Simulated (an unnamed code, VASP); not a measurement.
**PbSe2 in VASP and in the unnamed code**

```
CELL_PARAMETERS angstrom
4.13091 0.00000 0.00000
0.00000 4.13091 0.00000
0.00000 0.00000 5.68158
ATOMIC_POSITIONS crystal
Pb 0.00000 0.00000 0.00000
Se 0.00000 0.00000 0.50000
Se 0.50000 0.50000 0.00000
```

Change from the starting cell: ordered vacancies on the cation sites of rock salt (P4/mmm, No. 123).

Alike in both runs: functional PBE; k mesh 12 × 12 × 8; occupations gaussian, width 0.1 eV; no spin polarisation.

The unnamed code relaxed the structure, and its values are those at the end. VASP's run is a single point on that final structure, the one shown.

```csv
,VASP,unnamed code
version,VASP 6.6.1,unnamed code
potentials or method,"VASP PAW PBE potentials, release 64 (Pb_d, Se), cutoff 520 eV","scalar-relativistic, plane waves, PAW"
valence electrons in the cell,26,46
```

|  | VASP | unnamed code | unnamed code less VASP |
| --- | --- | --- | --- |
| gap on the k mesh at the Fermi level (eV) | none | none | - |
| pressure (GPa) | 0.0 | 0.0 | 0.00 |

A gap of «none» marks a metal or a gap that the smearing closes. VASP's potentials hold 26 valence electrons a cell and the unnamed code's 46, so a difference there can come from the potentials and not from the codes.

Neither program's run includes spin-orbit coupling.

Time and hardware:

- unnamed code: 50 s of wall time on 1 thread of an Arm Neoverse V1, started by `dft run input.yaml --threads 1 --pin off --max-ram 2048MiB --backend cpu --events-out ev --progress --plain --runs-dir out`.

Each run was timed once on a host shared with other jobs, which can slow it. The unnamed code's time covers its whole relaxation, of 2 steps. The unnamed code was a development build.
